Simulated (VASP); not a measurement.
**BaZrO3: relaxation of cell and atoms with LDA**

The system is BaZrO3.

```
Ba Zr O
1.0
     4.21239    0.00000    0.00000
     0.00000    4.21239    0.00000
     0.00000    0.00000    4.21239
Ba Zr O
1 1 3
Direct
  0.00000 0.00000 0.00000
  0.50000 0.50000 0.50000
  0.50000 0.50000 0.00000
  0.50000 0.00000 0.50000
  0.00000 0.50000 0.50000
```

* Program: VASP 6.6.1
* Task: relaxation of cell and atoms
* Functional: LDA
* Potentials or basis: VASP PAW LDA potentials, release 64 (Ba_sv, Zr_sv, O)
* Cutoff: 600 eV
* k mesh: 6 × 6 × 6
* Occupations: gaussian, width 0.02 eV
* Spin: no spin polarisation
* Dipole correction: no
* Further INCAR settings: ALGO = Normal; EDIFF = 1e-07; IBRION = 2; EDIFFG = -0.002; NSW = 100; ISIF = 3

```
Relaxed volume                        : 14.37 Å³/atom
Relaxed cell                          : a = 4.158 Å, b = 4.158 Å, c = 4.158 Å, α = 90.00°, β = 90.00°, γ = 90.00°
Space group after relaxing (to 0.1 Å) : Pm-3m (No. 221)
Energy gained by relaxing             : 11.7 meV/atom
Ionic steps                           : 6
Pressure after relaxing               : 0.0 GPa
Band gap on the k mesh                : 3.12 eV (least direct gap 3.31 eV)
```

The path:
```
step  energy change (eV)  largest force (eV/Å)  pressure (GPa)  volume (Å³)
   1              0.0000                0.0000           -6.28        74.75
   2              0.0309                0.0000            9.07        68.58
   3             -0.0583                0.0000           -0.08        71.90
   4             -0.0583                0.0000            0.06        71.84
   5             -0.0583                0.0000           -0.06        71.89
   6             -0.0583                0.0000            0.00        71.87
```

Final structure:
```
Ba Zr O
1.0
     4.15766    0.00000    0.00000
     0.00000    4.15766    0.00000
     0.00000    0.00000    4.15766
Ba Zr O
1 1 3
Direct
  0.00000 0.00000 0.00000
  0.50000 0.50000 0.50000
  0.50000 0.50000 0.00000
  0.50000 0.00000 0.50000
  0.00000 0.50000 0.50000
```

Levels at points of the mesh, in eV from the valence-band top:
```
           k point  band 18  band 19  band 20  band 21  band 22  band 23
(0.00, 0.00, 0.00)    -0.19    -0.19    -0.19     3.12     3.12     3.12
(0.50, 0.00, 0.00)    -1.80    -0.41    -0.41     3.60     5.82     5.82
(0.50, 0.50, 0.00)    -0.93    -0.72    -0.08     5.78     5.78     6.53
(0.50, 0.50, 0.50)     0.00     0.00     0.00     6.01     6.01     6.01
```

Wall time 3.7 min on 1 thread of Intel Xeon 8481C, with other jobs on the host, peak memory 0.22 GiB.

Caveat: spin-orbit coupling is left out, which moves the levels of the heavy elements. A k mesh can miss the band edges.
